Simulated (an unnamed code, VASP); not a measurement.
**Ir in VASP and in the unnamed code**

The input POSCAR:

```
Ir
1.0
    2.7513778946      0.0000000000      0.0000000000
   -1.3756889473      2.3827631521      0.0000000000
    0.0000000000      0.0000000000      4.4622900000
Ir
2
Direct
    0.3333333333      0.6666666667      0.2500000000
    0.6666666667      0.3333333333      0.7500000000
```

File INCAR.step1:

```
PREC = Accurate
ENCUT = 520
EDIFF = 1E-5
ISMEAR = -1
SIGMA = 0.05
LREAL = False
LASPH = True
NELM = 80
ALGO = Normal
ISIF = 2
LWAVE = True
NBANDS = 16
GGA = PE
```

The input INCAR.step2:

```
PREC = Accurate
ENCUT = 520
EDIFF = 1E-7
ISMEAR = -1
SIGMA = 0.05
LREAL = False
LASPH = True
NELM = 80
ALGO = Normal
ISIF = 2
LWAVE = False
LCHARG = True
GGA = PE
LHFCALC = True
AEXX = 1.0
ALDAC = 0.0
AGGAC = 0.0
PRECFOCK = Normal
LELF = True
LVHAR = True
NBANDS = 16
ISTART = 1
```

File KPOINTS:

```
regular mesh
0
Gamma
  6 6 3
```

input

```
crystal:
  lattice:
    - [2.7513778946, 0.0, 0.0]
    - [-1.3756889473, 2.3827631521, 0.0]
    - [0.0, 0.0, 4.46229]
  atoms:
    - { symbol: Ir, position: [0.3333333333, 0.6666666667, 0.25] }
    - { symbol: Ir, position: [0.6666666667, 0.3333333333, 0.75] }
hamiltonian:
  xc: hf
  pseudopotentials: { kind: paw }
kpoints:
  mp_grid: { grid: [6, 6, 3] }
scf:
  occupations: { method: fermi_dirac, width: 0.05 }
output:
  forces: true
  stress: true
  eigenvalues: true
```

Alike in both runs: task single point; functional HF; k mesh 6 × 6 × 3; occupations fermi-dirac, width 0.05 eV; no spin polarisation.

```csv
,VASP,unnamed code
version,VASP 6.6.1,unnamed code
potentials or method,"VASP PAW PBE potentials, release 64 (Ir)",unnamed-code PAW
plane-wave cutoff (eV),520,420
valence electrons in the cell,18,34
```

VASP gave:

- gap on the k mesh at the Fermi level (eV): none
- pressure (GPa): -12.2
- traceless stress, the component that is largest in VASP (GPa): -13.94

What did the unnamed code give for the same quantities?

gap on the k mesh at the Fermi level (eV): none; pressure (GPa): -18.4; traceless stress, the component that is largest in VASP (GPa): -14.94.

VASP's potentials were made for PBE, not for HF. A gap of «none» marks a metal or a gap that the smearing closes. One of these differences is far larger than is usual between the two programs; its cause wasn't traced. VASP's potentials hold 18 valence electrons a cell and the unnamed code's 34, so a difference there can come from the potentials and not from the codes.

The k mesh is coarse, so the values compare programs but aren't converged. Neither program's run includes spin-orbit coupling.

Time and hardware:

|  | VASP | unnamed code |
| --- | --- | --- |
| wall time | not given | 62 s |
| run on | 1 core | 2 threads |
| processor | Intel Xeon 8259CL | AMD EPYC 7R13 (Zen 3) |
| GPUs | none | 1 NVIDIA H100 GPU |
| launch command | `mpirun -np 1 vasp_std > vasp.out` | not recorded |

Each time is that of a single run on a host shared with other jobs, which can slow it. A run may also have computed things that aren't shown. The unnamed code was a development build.
